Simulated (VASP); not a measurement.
# KAlO3 (Pm-3m) in VASP: notebook

Runs on KAlO3. Level: LDA. Tasks: single point.

Program: VASP 6.6.1. These are calculated values, not measurements. Logs are shortened: lines on timing, memory, paths and dates and some standing lists are left out, and cuts for length are marked.

## (1) The cell of the first run

The structure is cubic, space group Pm-3m (No. 221). The conventional cell has a = 3.867 Å, b = 3.867 Å, c = 3.867 Å, α = 90.00°, β = 90.00°, γ = 90.00°. Within 3.6 Å of K (site symmetry m-3m) lie 12 O at 2.73 Å and 8 Al at 3.35 Å. Al (site symmetry m-3m) has 6 O at 1.93 Å within 2.6 Å. Within 2.6 Å of O (site symmetry 4/mmm) lie 2 Al at 1.93 Å.

## (2) Single point, LDA

File INCAR:

```
ALGO = Normal
EDIFF = 1E-6
ENCUT = 600
GGA = CA
GGA_COMPAT = False
ISIF = 2
ISMEAR = 1
LASPH = True
LCHARG = False
LREAL = False
LWAVE = False
NBANDS = 23
NELM = 120
PREC = Accurate
SIGMA = 0.1
```

File KPOINTS:

```
k-points
0
Gamma
  6 6 6
```

File POSCAR:

```
KAlO3
1.0
    3.8670140000      0.0000000000      0.0000000000
    0.0000000000      3.8670140000      0.0000000000
    0.0000000000      0.0000000000      3.8670140000
K Al O
1 1 3
Direct
    0.0000000000      0.0000000000      0.0000000000
    0.5000000000      0.5000000000      0.5000000000
    0.5000000000      0.5000000000      0.0000000000
    0.5000000000      0.0000000000      0.5000000000
    0.0000000000      0.5000000000      0.5000000000
```

Potentials or basis: VASP PAW LDA potentials, release 64 (K_sv, Al, O).

Started as:

```bash
> cat potpaw_LDA.64/K_sv/POTCAR potpaw_LDA.64/Al/POTCAR potpaw_LDA.64/O/POTCAR > POTCAR
> mpirun -np 1 vasp_std > vasp.out
```

OUTCAR:

```text
EDIFF = 1E-6
   ENCUT = 600
   GGA = CA
   ISIF = 2
   ISMEAR = 1
   LASPH = True
   LREAL = False
   NELM = 120
   PREC = Accurate

 ion  position               nearest neighbor table
   1  0.000  0.000  0.000-   3 2.73   4 2.73   5 2.73   4 2.73   5 2.73   3 2.73   5 2.73   5 2.73
                             3 2.73   4 2.73   4 2.73   3 2.73   2 3.35   2 3.35   2 3.35   2 3.35
   2  0.500  0.500  0.500-   3 1.93   4 1.93   5 1.93   3 1.93   4 1.93   5 1.93   1 3.35   1 3.35
                             1 3.35   1 3.35   1 3.35   1 3.35   1 3.35   1 3.35
   3  0.500  0.500  0.000-   2 1.93   2 1.93   1 2.73   1 2.73   1 2.73   1 2.73
   4  0.500  0.000  0.500-   2 1.93   2 1.93   1 2.73   1 2.73   1 2.73   1 2.73
   5  0.000  0.500  0.500-   2 1.93   2 1.93   1 2.73   1 2.73   1 2.73   1 2.73

  LATTYP: Found a simple cubic cell.
 ALAT       =     3.8670140000

  Lattice vectors:

 A1 = (   3.8670140000,   0.0000000000,   0.0000000000)
 A2 = (   0.0000000000,   3.8670140000,   0.0000000000)
 A3 = (   0.0000000000,   0.0000000000,   3.8670140000)

Analysis of symmetry for initial positions (statically):
=====================================================================
 Subroutine PRICEL returns:
 Original cell was already a primitive cell.

 Routine SETGRP: Setting up the symmetry group for a
 simple cubic supercell.

 Subroutine GETGRP returns: Found 48 space group operations
 (whereof 48 operations were pure point group operations)
 out of a pool of 48 trial point group operations.

The static configuration has the point symmetry O_h .

Analysis of symmetry for dynamics (positions and initial velocities):
=====================================================================
 Subroutine PRICEL returns:
 Original cell was already a primitive cell.

 Routine SETGRP: Setting up the symmetry group for a
 simple cubic supercell.

 Subroutine GETGRP returns: Found 48 space group operations
 (whereof 48 operations were pure point group operations)
 out of a pool of 48 trial point group operations.

The dynamic configuration has the point symmetry O_h .

 Subroutine INISYM returns: Found 48 space group operations
 (whereof 48 operations are pure point group operations),
 and found     1 'primitive' translations

[... 94 lines left out ...]
   NELM   =    120;   NELMIN=  2; NELMDL= -5     # of ELM steps
   EDIFF  = 0.1E-05   stopping-criterion for ELM
   LREAL  =      F    real-space projection
   EDIFFG = 0.1E-04   stopping-criterion for IOM
   NSW    =      0    number of steps for IOM
   IBRION =     -1    ionic relax: 0-MD 1-quasi-New 2-CG
   NFREE  =      0    steps in history (QN), initial steepest desc. (CG)
   ISIF   =      2    stress and relaxation
   ISYM   =      2    0-nonsym 1-usesym 2-fastsym
   POTIM  = 0.5000    time-step for ionic-motion
   TEBEG  =    0.0;   TEEND  =   0.0 temperature during run
   PSTRESS=    0.0 pullay stress
   NELECT =      30.0000    total number of electrons
   NUPDOWN=      -1.0000    fix difference up-down
   EMIN   =  10.00;   EMAX   =-10.00  energy-range for DOS
   EFERMI =   0.00;   METHOD = LEGACY
   ISMEAR =     1;   SIGMA  =   0.10  broadening in eV -4-tet -1-fermi 0-gaus
   EFERMI_NEDOS =   21; number of points for ismear=-14 and -15
   IALGO  =     38    algorithm
   IMIX   =      4    mixing-type and parameters
     AMIX     =   0.40;   BMIX     =  1.00
     AMIX_MAG =   1.60;   BMIX_MAG =  1.00
  volume/ion in A,a.u.               =      11.57        78.05
  Fermi-wavevector in a.u.,A,eV,Ry     =   1.315445  2.485831 23.543476  1.730397
  Thomas-Fermi vector in A             =   2.445628
   LORBIT       =      0    0 simple, 1 ext, 2 COOP (PROOUT), +10 PAW based schemes
   GGA     = CA    functional components
   LHFCALC =     F    Hartree Fock is set to
   AEXX    =    0.0000 exact exchange contribution
   IVDW    =     0    specifies the selected vdW correction
   LEPSILON=     F    determine dielectric tensor
   LRPA    =     F    only Hartree local field effects (RPA)
 non-spin polarized calculation
 Methfessel and Paxton  Order N= 1 SIGMA  =   0.10
  energy-cutoff  :      600.00
  volume of cell :       57.83
 maximum number of plane-waves:      1956
 NGX is ok and might be reduce to    32

 number of electron      29.9999987 magnetization

 Free energy of the ion-electron system (eV)
  ---------------------------------------------------
  ext. energy  EPLUGINS =         0.00000000
  ---------------------------------------------------
  free energy    TOTEN  =       -31.03860769 eV

  energy without entropy =      -31.04057753  energy(sigma->0) =      -31.03926430

 E-fermi :   1.2208     XC(G=0): -11.1500

 val. band max:        1.2056129598   @ k =   0.3333   0.1667   0.0000
 cond. band min:       1.2559844404   @ k =   0.1667   0.0000   0.0000
 fundamental gap:      0.0503714806
 Fermi energy:         1.2208257718

 k-point     1 :       0.0000    0.0000    0.0000
  band No.  band energies     occupation
      1     -24.6126      2.00000
      2     -15.8869      2.00000
      3     -13.9633      2.00000
      4     -13.9633      2.00000
      5      -8.4588      2.00000
      6      -8.4588      2.00000
[... 509 lines left out ...]
     22      14.6432      0.00000
     23      15.2579      0.00000

------------------------ aborting loop because EDIFF is reached ----------------------------------------

  FORCE on cell =-STRESS in cart. coord.  units (eV):
  Direction    XX          YY          ZZ          XY          YZ          ZX
  --------------------------------------------------------------------------------------
  -------------------------------------------------------------------------------------
  Total       -3.9336479     -3.9336479     -3.9336479      0.0000000     -0.0000000      0.0000000
  in kB     -108.9880376   -108.9880376   -108.9880376      0.0000000     -0.0000000      0.0000000
  external PRESSURE =    -108.9880376 kB  Pullay stress =       0.0000000 kB

 VOLUME and BASIS-vectors are now :
 -----------------------------------------------------------------------------
  energy-cutoff  :      600.00
  volume of cell :       57.83
      direct lattice vectors                 reciprocal lattice vectors
     3.867014000  0.000000000  0.000000000     0.258597460  0.000000000  0.000000000
     0.000000000  3.867014000  0.000000000     0.000000000  0.258597460  0.000000000
     0.000000000  0.000000000  3.867014000     0.000000000  0.000000000  0.258597460

 POSITION                                       TOTAL-FORCE (eV/Angst)
 -----------------------------------------------------------------------------------
      0.00000      0.00000      0.00000         0.000000      0.000000      0.000000
      1.93351      1.93351      1.93351         0.000000      0.000000      0.000000
      1.93351      1.93351      0.00000         0.000000      0.000000      0.000000
      1.93351      0.00000      1.93351         0.000000      0.000000      0.000000
      0.00000      1.93351      1.93351         0.000000      0.000000      0.000000
 -----------------------------------------------------------------------------------
    total drift:                                0.000000     -0.000000     -0.000000

  FREE ENERGIE OF THE ION-ELECTRON SYSTEM (eV)
  ---------------------------------------------------
  free  energy   TOTEN  =       -31.0386076902 eV

  energy  without entropy=      -31.0405775301  energy(sigma->0) =      -31.03926430
```

OSZICAR:

```text
N       E                     dE             d eps       ncg     rms          rms(c)
DAV:   1     0.212644187251E+03    0.21264E+03   -0.17291E+04   920   0.144E+03
DAV:   2    -0.216798473883E+02   -0.23432E+03   -0.22369E+03  1195   0.340E+02
DAV:   3    -0.324766332987E+02   -0.10797E+02   -0.10655E+02  1179   0.688E+01
DAV:   4    -0.328274953210E+02   -0.35086E+00   -0.35037E+00  1462   0.114E+01
DAV:   5    -0.328302780083E+02   -0.27827E-02   -0.27826E-02  1137   0.101E+00    0.876E+00
DAV:   6    -0.311022296842E+02    0.17280E+01   -0.50468E+00  1131   0.146E+01    0.517E+00
DAV:   7    -0.310667312362E+02    0.35498E-01   -0.40034E-01  1224   0.309E+00    0.335E+00
DAV:   8    -0.310425499618E+02    0.24181E-01   -0.85901E-02  1146   0.218E+00    0.430E-01
DAV:   9    -0.310386024992E+02    0.39475E-02   -0.22068E-02  1144   0.938E-01    0.152E-01
DAV:  10    -0.310386076343E+02   -0.51351E-05   -0.15171E-03  1241   0.233E-01    0.366E-02
DAV:  11    -0.310386084265E+02   -0.79220E-06   -0.14021E-05  1122   0.248E-02    0.232E-02
DAV:  12    -0.310386076902E+02    0.73627E-06   -0.40214E-06  1164   0.120E-02
   1 F= -.31038608E+02 E0= -.31039264E+02  d E =0.196984E-02
```

stdout:

```text
POSCAR found type information on POSCAR K AlO
 POSCAR found :  3 types and       5 ions
 scaLAPACK will be used
 LDA part: xc-table for (Slater(with rela. corr.)+CA(PZ))
 , standard interpolation
 POSCAR, INCAR and KPOINTS ok, starting setup
 FFT: planning ... GRIDC
 FFT: planning ... GRID_SOFT
 FFT: planning ... GRID
 WAVECAR not read
 entering main loop
```

It took 14 s on 1 thread of Intel Xeon (Emerald Rapids), shared host; peak memory 0.17 GiB.

Results:

```yaml
Free_energy: -31.0386 eV
Pressure: -10.9 GPa
Band_gap_on_the_k_mesh: zero (bands 15 and 16 overlap by 0.93 eV)
```

Caveat: the cell stands under tension.

## (3) Single point, LDA

This run uses another cell than the first one, of 12.43 Å³/atom.

File INCAR:

```
SYSTEM = KAlO3
PREC = Accurate
ENCUT = 600
EDIFF = 1E-6
ISMEAR = 1
SIGMA = 0.1
LREAL = .False.
LASPH = .True.
NELM = 120
ALGO = Normal
ISIF = 2
LWAVE = .False.
LCHARG = .True.
GGA = CA
LELF = .True.
LVHAR = .True.
NBANDS = 23
GGA_COMPAT = .False.
```

File KPOINTS:

```
Automatic mesh
0
Gamma
  6 6 6
  0 0 0
```

Changes to POSCAR since step 2:

```diff
@@ -2,5 +2,5 @@
 1.0
-    3.8670140000      0.0000000000      0.0000000000
-    0.0000000000      3.8670140000      0.0000000000
-    0.0000000000      0.0000000000      3.8670140000
+    3.9613683963      0.0000000000      0.0000000000
+    0.0000000000      3.9613683963      0.0000000000
+    0.0000000000      0.0000000000      3.9613683963
 K Al O
```

Potentials or basis: VASP PAW LDA potentials, release 64 (K_sv, Al, O).

Started as:

```bash
> cat potpaw_LDA.64/K_sv/POTCAR potpaw_LDA.64/Al/POTCAR potpaw_LDA.64/O/POTCAR > POTCAR
> mpirun -np 1 vasp_std > vasp.out
```

It took 30 s on 1 thread of Intel Xeon 8481C, shared host; peak memory 0.17 GiB.

Results (log left out):

```yaml
Free_energy: -30.6672 eV
Pressure: -16.8 GPa
Band_gap_on_the_k_mesh: zero (bands 15 and 16 overlap by 0.85 eV)
```

Levels at points of the mesh, in eV from the Fermi level:
```
           k point  band 13  band 14  band 15  band 16  band 17  band 18
(0.00, 0.00, 0.00)    -0.33     0.10     0.10     0.10     5.69     8.80
(0.50, 0.00, 0.00)    -0.78    -0.78    -0.23    -0.23     8.38     9.85
(0.50, 0.50, 0.00)    -1.07    -0.80    -0.80     0.58    10.13    11.18
(0.50, 0.50, 0.50)    -1.08     0.62     0.62     0.62     8.92     8.92
```

Caveat: the cell stands under tension.

The gap in the log of VASP goes by the Fermi energy; the results here count the filled bands.